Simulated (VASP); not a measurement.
The system is SnO2.

```
Sn O
1.0
    -2.00007    2.00007    5.12368
     2.00007   -2.00007    5.12368
     2.00007    2.00007   -5.12368
Sn O
2 4
Direct
  0.00000 0.00000 0.00000
  0.75000 0.25000 0.50000
  0.54652 0.04652 0.50000
  0.20348 0.20348 0.00000
  0.95348 0.45348 0.50000
  0.79652 0.79652 0.00000
```

Base run:

- Program: VASP 6.6.1
- Functional: r2SCAN
- Potentials or basis: VASP PAW PBE potentials, release 64 (Sn_d, O)
- Cutoff: 520 eV
- k mesh: 10 × 10 × 10
- Occupations: gaussian, width 0.01 eV
- Spin: no spin polarisation

Its results: band gap on the k mesh 2.30 eV (least direct gap 2.70 eV); pressure 0.1 GPa; largest force 0.010 eV/Å.

The run is repeated on the same cell with these changes: functional from r2SCAN to LDA; potentials or basis from VASP PAW PBE potentials, release 64 (Sn_d, O) to VASP PAW LDA potentials, release 64 (Sn_d, O). What comes out?

Band gap on the k mesh 1.52 eV (least direct gap 1.91 eV); pressure -3.0 GPa; largest force 0.158 eV/Å.

Caveats: spin-orbit coupling is left out, which moves the levels of the heavy elements; the PAW data sets were made with another functional, which shifts forces and pressure a little (at least some runs); the cell stands under tension (at least some runs).

A k mesh can miss the band edges.

Wall times with 6 atoms in the input: LDA single point, 5.9 min; r2SCAN single point, 25 min. They ran on one MPI rank of AMD EPYC 9R45 (Zen 5). Launch command: `mpirun -np 1 vasp_std > vasp.out`. This isn't a like-for-like benchmark. The hosts were shared, so the times are rough.
